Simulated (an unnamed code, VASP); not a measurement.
MgO: VASP beside the unnamed code

```
CELL_PARAMETERS angstrom
0.00000 2.10800 2.10800
2.10800 0.00000 2.10800
2.10800 2.10800 0.00000
ATOMIC_POSITIONS crystal
Mg 0.00000 0.00000 0.00000
O 0.50000 0.50000 0.50000
```

Alike in both runs: task single point; functional PBE; k mesh 9 × 9 × 9; occupations fermi-dirac, width 0.03 eV; no spin polarisation.

```csv
,VASP,unnamed code
version,VASP 6.6.1,unnamed code
potentials or method,"VASP PAW PBE potentials, release 64 (Mg_sv, O)","PAW, plane waves, scalar-relativistic"
plane-wave cutoff (eV),840,420
valence electrons in the cell,16,16
```

|  | VASP | unnamed code | unnamed code less VASP |
| --- | --- | --- | --- |
| gap on the k mesh at the Fermi level (eV) | 4.71 | 4.72 | +0.003 |
| pressure (GPa) | 4.3 | 4.2 | -0.10 |

Run times:

- unnamed code: 0.77 s of wall time on 2 threads of an Arm Neoverse V1, started by `dft run input.yaml --threads 2 --pin off --max-ram 5120MiB --backend cpu --events-out ev --progress --plain --runs-dir out`.

Each time is that of a single run on a host shared with other jobs, which can slow it. A time includes anything else that the run computed. The unnamed code was a development build.
